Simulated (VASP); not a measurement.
Wanted: the native input for a VASP 6.6.1 run.

| Property | Result |
| --- | --- |
| Task | single point |
| Functional | PBE |
| Potentials or basis | VASP PAW PBE potentials, release 64 (Ra_sv, S) |
| Cutoff | 500 eV |
| k mesh | 6 × 6 × 6 |
| Occupations | gaussian, width 0.05 eV |
| Spin | no spin polarisation |
| Dipole correction | no |
| Further INCAR settings | ALGO = Normal; EDIFF = 1e-06; NBANDS = 15 |

The structure of RaS lies in POSCAR:

```
RaS
1.0
    4.4273183137     -0.0000000001      0.0000000000
   -2.2136591567      3.8341701303      0.0000000000
    0.0000000000      0.0000000000      4.0436769648
Ra S
1 1
Direct
    0.0000000000      0.0000000000      0.0000000000
    0.6666666667      0.3333333333      0.5000000000
```

One way to write it, as run:

INCAR

```
SYSTEM = RaS
  ALGO = Normal
  EDIFF = 1E-6
  ENCUT = 500
  GGA = PE
  GGA_COMPAT = .False.
  ISIF = 2
  ISMEAR = 0
  LASPH = .True.
  LCHARG = .False.
  LREAL = .False.
  LWAVE = .False.
  NBANDS = 15
  NELM = 120
  PREC = Accurate
  SIGMA = 0.05
```

KPOINTS

```
k-points
0
Gamma
  6 6 6
  0 0 0
```

Potentials or basis: VASP PAW PBE potentials, release 64 (Ra_sv, S).

The run is started by

```console
$ cat potpaw_PBE.64/Ra_sv/POTCAR potpaw_PBE.64/S/POTCAR > POTCAR
$ mpirun -np 1 vasp_std > vasp.out
```

Results of the run:

```yaml
Pressure: 1.6 GPa
Band_gap_on_the_k_mesh: 2.03 eV
```

Caveat: spin-orbit coupling is left out, which moves the levels of the heavy elements.

Wall time 19 s on 1 thread of AMD EPYC 9R45 96-Core Processor (Zen 5), on a shared host, peak memory 0.17 GiB.
